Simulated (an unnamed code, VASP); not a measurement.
## ZrO2: VASP beside the unnamed code

```
Zr O
1.0
     3.59610    0.00000    0.00000
     0.00000    3.59610    0.00000
     0.00000    0.00000    5.22877
Zr O
2 4
Direct
  0.00000 0.00000 0.00000
  0.50000 0.50000 0.50000
  0.00000 0.50000 0.20300
  0.00000 0.50000 0.70300
  0.50000 0.00000 0.29700
  0.50000 0.00000 0.79700
```

Change from the starting cell: zz strain of +1 %, crystal datasets.

Alike in both runs: task electric field gradients; functional PBEsol; k mesh 6 × 6 × 4; occupations fermi-dirac, width 0.01 eV; no spin polarisation.

|  | VASP | unnamed code |
| --- | --- | --- |
| version | VASP 6.6.1 | unnamed code |
| potentials or method | VASP PAW PBE potentials, release 64 (Zr_sv, O), cutoff 520 eV | all-electron PAW with datasets made for the crystal, scalar-relativistic |

```csv
,VASP,unnamed code,unnamed code less VASP
gap on the k mesh at the Fermi level (eV),3.96,3.97,+0.006
pressure (GPa),-3.7,-4.2,-0.49
"traceless stress, the component that is largest in VASP (GPa)",-1.55,-1.45,+0.095
rms of the force components (eV/Å),0.053,0.065,+0.0123
size of Vzz on the site where it differs most (V/Å²),9.0,8.2,-0.82
```

VASP's potentials were made for PBE, not for PBEsol. Atom by atom the forces differ by 0.012 eV/Å (rms over components). The unnamed code ran all-electron here, and VASP with PAW potentials.

Cost of the runs:

|  | VASP | unnamed code |
| --- | --- | --- |
| wall time | not given | 4.5 s |
| run on | 1 core | 2 threads |
| processor | Intel Xeon 8259CL | Intel Xeon 6975P-C (Granite Rapids) |
| launch command | `mpirun -np 1 vasp_std > vasp.out` | `dft run input.yaml --threads 2 --pin off --max-ram 8192MiB --backend cpu --events-out ev --progress --plain --runs-dir out` |

Each run was timed once on a shared host, so it is rough. A run may also have computed things that aren't shown. The unnamed code was a development build. These times show the scale of the cost.
